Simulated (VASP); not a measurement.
# ZrO2 (Fm-3m) in VASP: notebook

ZrO2 is run at these levels: PBE; tasks: single point.

Program: VASP 6.6.1. These are calculated values, not measurements. Logs are shortened: lines on timing, memory, paths and dates and some standing lists are left out, and cuts for length are marked.

## 1. The cell of the first run

Symmetry: Fm-3m, No. 225, cubic system. The conventional cell has a = 5.090 Å, b = 5.090 Å, c = 5.090 Å, α = 90.00°, β = 90.00°, γ = 90.00°. Zr (site symmetry m-3m) has 8 O at 2.20 Å within 2.9 Å. Within 2.9 Å of O (site symmetry -43m) lie 4 Zr at 2.20 Å and 6 O at 2.55 Å.

## 2. Single point, PBE

INCAR

```
SYSTEM = ZrO2
  ALGO = Normal
  EDIFF = 1E-6
  ENCUT = 600
  GGA = PE
  GGA_COMPAT = .False.
  ISIF = 2
  ISMEAR = 0
  LASPH = .True.
  LCHARG = .False.
  LREAL = .False.
  LWAVE = .False.
  NBANDS = 19
  NELM = 120
  PREC = Accurate
  SIGMA = 0.025
```

KPOINTS

```
k-points
0
Gamma
  9 9 9
  0 0 0
```

POSCAR

```
ZrO2
1.0
    0.0000000000      2.5450727058      2.5450727058
    2.5450727058      0.0000000000      2.5450727058
    2.5450727058      2.5450727058      0.0000000000
Zr O
1 2
Direct
    0.0000000000      0.0000000000      0.0000000000
    0.7500000000      0.7500000000      0.7500000000
    0.2500000000      0.2500000000      0.2500000000
```

Potentials or basis: VASP PAW PBE potentials, release 64 (Zr_sv, O).

The run is started by

```bash
$ cat potpaw_PBE.64/Zr_sv/POTCAR potpaw_PBE.64/O/POTCAR > POTCAR
$ mpirun -np 1 vasp_std > vasp.out
```

OUTCAR:

```text
SYSTEM = ZrO2
   EDIFF = 1E-6
   ENCUT = 600
   GGA = PE
   ISIF = 2
   ISMEAR = 0
   LASPH = .True.
   LREAL = .False.
   NELM = 120
   PREC = Accurate

 ion  position               nearest neighbor table
   1  0.000  0.000  0.000-   2 2.20   2 2.20   2 2.20   2 2.20   3 2.20   3 2.20   3 2.20   3 2.20

   2  0.750  0.750  0.750-   1 2.20   1 2.20   1 2.20   1 2.20
   3  0.250  0.250  0.250-   1 2.20   1 2.20   1 2.20   1 2.20

  LATTYP: Found a face centered cubic cell.
 ALAT       =     5.0901454116

  Lattice vectors:

 A1 = (   0.0000000000,   2.5450727058,   2.5450727058)
 A2 = (   2.5450727058,   0.0000000000,   2.5450727058)
 A3 = (   2.5450727058,   2.5450727058,   0.0000000000)

Analysis of symmetry for initial positions (statically):
=====================================================================
 Subroutine PRICEL returns:
 Original cell was already a primitive cell.

 Routine SETGRP: Setting up the symmetry group for a
 face centered cubic supercell.

 Subroutine GETGRP returns: Found 48 space group operations
 (whereof 48 operations were pure point group operations)
 out of a pool of 48 trial point group operations.

The static configuration has the point symmetry O_h .

Analysis of symmetry for dynamics (positions and initial velocities):
=====================================================================
 Subroutine PRICEL returns:
 Original cell was already a primitive cell.

 Routine SETGRP: Setting up the symmetry group for a
 face centered cubic supercell.

 Subroutine GETGRP returns: Found 48 space group operations
 (whereof 48 operations were pure point group operations)
 out of a pool of 48 trial point group operations.

The dynamic configuration has the point symmetry O_h .

 Subroutine INISYM returns: Found 48 space group operations
 (whereof 48 operations are pure point group operations),
 and found     1 'primitive' translations

----------------------------------------------------------------------------------------

                                     Primitive cell

  volume of cell :      32.9709

  direct lattice vectors                    reciprocal lattice vectors
     0.000000000  2.545072706  2.545072706    -0.196458042  0.196458042  0.196458042
     2.545072706  0.000000000  2.545072706     0.196458042 -0.196458042  0.196458042
     2.545072706  2.545072706  0.000000000     0.196458042  0.196458042 -0.196458042

  length of vectors
     3.599276338  3.599276338  3.599276338     0.340275310  0.340275310  0.340275310

  position of ions in fractional coordinates (direct lattice)
     0.000000000  0.000000000  0.000000000
     0.750000000  0.750000000  0.750000000
     0.250000000  0.250000000  0.250000000

  ion indices of the primitive-cell ions
   primitive index   ion index
                 1           1
                 2           2
                 3           3

----------------------------------------------------------------------------------------

 KPOINTS: k-points

Automatic generation of k-mesh.
 Grid dimensions read from file:
 generate k-points for:    9    9    9

 Generating k-lattice:

  Cartesian coordinates                     Fractional coordinates (reciprocal lattice)
    -0.021828671  0.021828671  0.021828671     0.111111111  0.000000000  0.000000000
     0.021828671 -0.021828671  0.021828671     0.000000000  0.111111111  0.000000000
     0.021828671  0.021828671 -0.021828671     0.000000000  0.000000000  0.111111111

  Length of vectors
     0.037808368  0.037808368  0.037808368

  Shift w.r.t. Gamma in fractional coordinates (k-lattice)
     0.000000000  0.000000000  0.000000000

 Subroutine IBZKPT returns following result:
 ===========================================

 Found     35 irreducible k-points:

 Following reciprocal coordinates:
            Coordinates               Weight
  0.000000  0.000000  0.000000      1.000000
  0.111111  0.000000  0.000000      8.000000
  0.222222  0.000000  0.000000      8.000000
  0.333333  0.000000  0.000000      8.000000
  0.444444  0.000000  0.000000      8.000000
  0.111111  0.111111  0.000000      6.000000
[... 16 lines left out ...]
 -0.333333  0.333333  0.000000     12.000000
  0.444444  0.444444  0.000000      6.000000
 [... further k-points ...]
   k-points           NKPTS =     35   k-points in BZ     NKDIM =     35   number of bands    NBANDS=     19
   number of dos      NEDOS =    301   number of ions     NIONS =      3
   total plane-waves  NPLWV =  27000
   dimension x,y,z NGX =    30 NGY =   30 NGZ =   30
   dimension x,y,z NGXF=    60 NGYF=   60 NGZF=   60
   ions per type =               1   2
   NGX,Y,Z   is equivalent  to a cutoff of  13.86, 13.86, 13.86 a.u.
   NGXF,Y,Z  is equivalent  to a cutoff of  27.71, 27.71, 27.71 a.u.
 SYSTEM =  ZrO2
   PREC   = accura    normal or accurate (medium, high low for compatibility)
   ISTART =      0    job   : 0-new  1-cont  2-samecut
   ICHARG =      2    charge: 1-file 2-atom 10-const
   ISPIN  =      1    spin polarized calculation?
   LNONCOLLINEAR =      F non collinear calculations
   LSORBIT =      F    spin-orbit coupling
   LASPH  =      T    aspherical Exc in radial PAW
   ENCUT  =  600.0 eV  44.10 Ry    6.64 a.u.   7.19  7.19  7.19*2*pi/ulx,y,z
   NELM   =    120;   NELMIN=  2; NELMDL= -5     # of ELM steps
   EDIFF  = 0.1E-05   stopping-criterion for ELM
   LREAL  =      F    real-space projection
   EDIFFG = 0.1E-04   stopping-criterion for IOM
   NSW    =      0    number of steps for IOM
   IBRION =     -1    ionic relax: 0-MD 1-quasi-New 2-CG
   NFREE  =      0    steps in history (QN), initial steepest desc. (CG)
   ISIF   =      2    stress and relaxation
   ISYM   =      2    0-nonsym 1-usesym 2-fastsym
   POTIM  = 0.5000    time-step for ionic-motion
   TEBEG  =    0.0;   TEEND  =   0.0 temperature during run
   PSTRESS=    0.0 pullay stress
   NELECT =      24.0000    total number of electrons
   NUPDOWN=      -1.0000    fix difference up-down
   EMIN   =  10.00;   EMAX   =-10.00  energy-range for DOS
   EFERMI =   0.00;   METHOD = LEGACY
   ISMEAR =     0;   SIGMA  =   0.03  broadening in eV -4-tet -1-fermi 0-gaus
   EFERMI_NEDOS =   21; number of points for ismear=-14 and -15
   IALGO  =     38    algorithm
   IMIX   =      4    mixing-type and parameters
     AMIX     =   0.40;   BMIX     =  1.00
     AMIX_MAG =   1.60;   BMIX_MAG =  1.00
  volume/ion in A,a.u.               =      10.99        74.17
  Fermi-wavevector in a.u.,A,eV,Ry     =   1.472657  2.782919 29.507224  2.168720
  Thomas-Fermi vector in A             =   2.587645
   LORBIT       =      0    0 simple, 1 ext, 2 COOP (PROOUT), +10 PAW based schemes
   GGA     = PE    functional components
   LHFCALC =     F    Hartree Fock is set to
   AEXX    =    0.0000 exact exchange contribution
   IVDW    =     0    specifies the selected vdW correction
   LEPSILON=     F    determine dielectric tensor
   LRPA    =     F    only Hartree local field effects (RPA)
 non-spin polarized calculation
 Gauss-broadening in eV      SIGMA  =   0.03
  energy-cutoff  :      600.00
  volume of cell :       32.97
 maximum number of plane-waves:      1114
 NGX is ok and might be reduce to    30
   NGX = 15   NGY = 15   NGZ = 15

 number of electron      23.9999995 magnetization

 Free energy of the ion-electron system (eV)
  ---------------------------------------------------
  ext. energy  EPLUGINS =         0.00000000
  ---------------------------------------------------
  free energy    TOTEN  =       -28.56593864 eV

  energy without entropy =      -28.56593864  energy(sigma->0) =      -28.56593864

 E-fermi :   7.2918     XC(G=0): -11.7820

 val. band max:        7.1703462653   @ k =  -0.4444   0.4444   0.0000
 cond. band min:      10.5744280458   @ k =   0.0000   0.0000   0.0000
 fundamental gap:      3.4040817806
 Fermi energy:         7.2917891983

 k-point     1 :       0.0000    0.0000    0.0000
  band No.  band energies     occupation
      1     -40.8675      2.00000
      2     -18.6878      2.00000
      3     -18.6878      2.00000
      4     -18.6878      2.00000
      5     -10.9747      2.00000
      6      -8.4183      2.00000
[... 11 lines left out ...]
     18      16.5864      0.00000
     19      21.6060      0.00000

 k-point     2 :       0.1111    0.0000    0.0000
  band No.  band energies     occupation
      1     -40.8621      2.00000
      2     -18.7772      2.00000
      3     -18.6961      2.00000
      4     -18.6961      2.00000
      5     -10.8011      2.00000
      6      -8.5443      2.00000
[... 11 lines left out ...]
     18      16.4029      0.00000
     19      21.3368      0.00000

 k-point     3 :       0.2222    0.0000    0.0000
  band No.  band energies     occupation
      1     -40.8482      2.00000
      2     -18.9905      2.00000
      3     -18.7169      2.00000
      4     -18.7169      2.00000
      5     -10.3956      2.00000
      6      -8.8007      2.00000
[... 11 lines left out ...]
     18      16.1192      0.00000
     19      20.7224      0.00000

 k-point     4 :       0.3333    0.0000    0.0000
  band No.  band energies     occupation
      1     -40.8325      2.00000
      2     -19.2145      2.00000
      3     -18.7404      2.00000
      4     -18.7404      2.00000
      5     -10.0717      2.00000
      6      -8.9091      2.00000
[... 11 lines left out ...]
     18      16.6686      0.00000
     19      20.4939      0.00000

 k-point     5 :       0.4444    0.0000    0.0000
  band No.  band energies     occupation
      1     -40.8222      2.00000
      2     -19.3519      2.00000
      3     -18.7556      2.00000
      4     -18.7556      2.00000
      5     -10.0136      2.00000
      6      -8.8005      2.00000
[... 11 lines left out ...]
     18      16.3622      0.00000
     19      21.0840      0.00000

 k-point     6 :       0.1111    0.1111    0.0000
  band No.  band energies     occupation
      1     -40.8602      2.00000
      2     -18.7875      2.00000
      3     -18.7085      2.00000
      4     -18.7085      2.00000
      5     -10.7395      2.00000
      6      -8.5889      2.00000
[... 11 lines left out ...]
     18      16.3491      0.00000
     19      21.3833      0.00000

 k-point     7 :       0.2222    0.1111    0.0000
  band No.  band energies     occupation
      1     -40.8492      2.00000
      2     -18.9461      2.00000
      3     -18.7324      2.00000
      4     -18.7305      2.00000
      5     -10.3963      2.00000
      6      -8.8124      2.00000
[... 11 lines left out ...]
     18      16.1760      0.00000
     19      21.1341      0.00000

 k-point     8 :       0.3333    0.1111    0.0000
  band No.  band energies     occupation
      1     -40.8341      2.00000
      2     -19.1507      2.00000
      3     -18.7663      2.00000
      4     -18.7565      2.00000
      5     -10.0126      2.00000
      6      -8.9911      2.00000
[... 256 lines left out ...]
 k-point    20 :       0.3333    0.3333    0.0000
  band No.  band energies     occupation
      1     -40.8209      2.00000
      2     -19.2613      2.00000
      3     -18.8187      2.00000
      4     -18.8187      2.00000
      5      -9.4253      2.00000
      6      -9.3696      2.00000
[... 11 lines left out ...]
     18      17.1083      0.00000
     19      22.4033      0.00000

 k-point    21 :       0.4444    0.3333    0.0000
  band No.  band energies     occupation
      1     -40.8122      2.00000
      2     -19.3310      2.00000
      3     -18.8770      2.00000
      4     -18.8357      2.00000
      5      -9.4822      2.00000
      6      -9.1447      2.00000
[... 11 lines left out ...]
     18      18.3501      0.00000
     19      22.3037      0.00000

 k-point    22 :      -0.4444    0.3333    0.0000
  band No.  band energies     occupation
      1     -40.8076      2.00000
      2     -19.3039      2.00000
      3     -18.9937      2.00000
      4     -18.8306      2.00000
      5      -9.4813      2.00000
      6      -9.0375      2.00000
[... 11 lines left out ...]
     18      19.1589      0.00000
     19      21.9893      0.00000

 k-point    23 :      -0.3333    0.3333    0.0000
  band No.  band energies     occupation
      1     -40.8091      2.00000
      2     -19.1800      2.00000
      3     -19.1226      2.00000
      4     -18.8059      2.00000
      5      -9.4305      2.00000
      6      -9.1128      2.00000
[... 11 lines left out ...]
     18      18.7988      0.00000
     19      22.5467      0.00000

 k-point    24 :       0.4444    0.4444    0.0000
  band No.  band energies     occupation
      1     -40.8072      2.00000
      2     -19.4058      2.00000
      3     -18.8566      2.00000
      4     -18.8566      2.00000
      5      -9.6001      2.00000
      6      -8.9299      2.00000
[... 11 lines left out ...]
     18      19.4081      0.00000
     19      22.1641      0.00000

 [... further k-points ...]

------------------------ aborting loop because EDIFF is reached ----------------------------------------

  FORCE on cell =-STRESS in cart. coord.  units (eV):
  Direction    XX          YY          ZZ          XY          YZ          ZX
  --------------------------------------------------------------------------------------
  -------------------------------------------------------------------------------------
  Total        0.7762534      0.7762534      0.7762534      0.0000000      0.0000000      0.0000000
  in kB       37.7210294     37.7210294     37.7210294      0.0000000      0.0000000      0.0000000
  external PRESSURE =      37.7210294 kB  Pullay stress =       0.0000000 kB

 VOLUME and BASIS-vectors are now :
 -----------------------------------------------------------------------------
  energy-cutoff  :      600.00
  volume of cell :       32.97
      direct lattice vectors                 reciprocal lattice vectors
     0.000000000  2.545072706  2.545072706    -0.196458042  0.196458042  0.196458042
     2.545072706  0.000000000  2.545072706     0.196458042 -0.196458042  0.196458042
     2.545072706  2.545072706  0.000000000     0.196458042  0.196458042 -0.196458042

 POSITION                                       TOTAL-FORCE (eV/Angst)
 -----------------------------------------------------------------------------------
      0.00000      0.00000      0.00000        -0.000000      0.000000     -0.000000
      3.81761      3.81761      3.81761        -0.000000      0.000000      0.000000
      1.27254      1.27254      1.27254         0.000000     -0.000000     -0.000000
 -----------------------------------------------------------------------------------
    total drift:                                0.000000     -0.000000      0.000000

  FREE ENERGIE OF THE ION-ELECTRON SYSTEM (eV)
  ---------------------------------------------------
  free  energy   TOTEN  =       -28.5659386407 eV

  energy  without entropy=      -28.5659386407  energy(sigma->0) =      -28.56593864
```

Run time: 34 s. Hardware: 1 thread of Intel Xeon 8259CL, shared host; peak memory 0.18 GiB.

Results:

```yaml
Free_energy: -28.5659 eV
Pressure: 3.8 GPa
Band_gap_on_the_k_mesh: 3.40 eV (least direct gap 3.88 eV)
```

Caveat: the cell stands under pressure; an odd mesh through Γ misses points on the zone boundary, where band edges can lie.

## 3. Single point, PBE

INCAR

```
SYSTEM = ZrO2
PREC = Accurate
ENCUT = 600
EDIFF = 1E-6
ISMEAR = 0
SIGMA = 0.026000000000000002
LREAL = .False.
LASPH = .True.
NELM = 120
ALGO = Normal
ISIF = 2
LWAVE = .False.
LCHARG = .False.
GGA = PE
NBANDS = 19
GGA_COMPAT = .False.
```

KPOINTS

```
Automatic mesh
0
Gamma
  9 9 9
  0 0 0
```

POSCAR is that of step 2.

Potentials or basis: VASP PAW PBE potentials, release 64 (Zr_sv, O).

The run is started by

```bash
$ cat potpaw_PBE.64/Zr_sv/POTCAR potpaw_PBE.64/O/POTCAR > POTCAR
$ mpirun -np 1 vasp_std > vasp.out
```

Run time: 33 s. Hardware: 1 thread of Intel Xeon 8259CL, shared host; peak memory 0.18 GiB.

Results (log left out):

```yaml
Free_energy: -28.5659 eV
Pressure: 3.8 GPa
Band_gap_on_the_k_mesh: 3.40 eV (least direct gap 3.88 eV)
```

Levels at points of the mesh, in eV from the valence-band top:
| k point | band 9 | band 10 | band 11 | band 12 | band 13 | band 14 | band 15 | band 16 |
| --- | --- | --- | --- | --- | --- | --- | --- | --- |
| (0.00, 0.00, 0.00) | -5.18 | -0.48 | -0.48 | -0.48 | 3.40 | 3.40 | 6.63 | 9.42 |

Caveat: the cell stands under pressure; an odd mesh through Γ misses points on the zone boundary, where band edges can lie.

(Part 1 of 2 ends here.)
